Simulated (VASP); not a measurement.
CoSn2:

```
Co Sn
1.0
    -3.18250    3.18250    2.72850
     3.18250   -3.18250    2.72850
     3.18250    3.18250   -2.72850
Co Sn
2 4
Cartesian
  0.0000 0.0000 1.3642
  0.0000 0.0000 4.0927
  1.0057 4.1882 0.0000
  2.1768 1.0057 0.0000
  2.1768 -1.0057 2.7285
  1.0057 2.1768 2.7285
```

Base run:

```yaml
Program: VASP 6.6.1
Functional: PBEsol
Potentials_or_basis: VASP PAW PBE potentials, release 64 (Co, Sn_d)
Cutoff: 520 eV
k_mesh: 8 × 8 × 8
Occupations: methfessel-paxton, width 0.02 eV
Spin: no spin polarisation
```

Its results: band gap on the k mesh zero (bands 37 and 38 overlap by 1.41 eV); pressure -4.2 GPa; largest force 0.888 eV/Å.

Question: The run is repeated on the same cell with these changes: occupations from methfessel-paxton, width 0.02 eV to fermi-dirac, width 0.2 eV. What comes out?

Answer: Band gap on the k mesh zero (bands 37 and 38 overlap by 1.42 eV); pressure -3.5 GPa; largest force 0.858 eV/Å.

Caveats: the cell stands under tension; the PAW data sets were made with another functional, which shifts forces and pressure a little; spin-orbit coupling is left out, which moves the levels of the heavy elements; the run has no spin polarisation.

Cost: of two timed runs behind this (PBEsol single point; inputs of 6 atoms), the shorter took 3 min of wall time and the longer 3.2 min, on one MPI rank of Intel Xeon 6975P-C (Granite Rapids). Launch command: `mpirun -np 1 vasp_std > vasp.out`. The hosts were shared, so the times are rough.
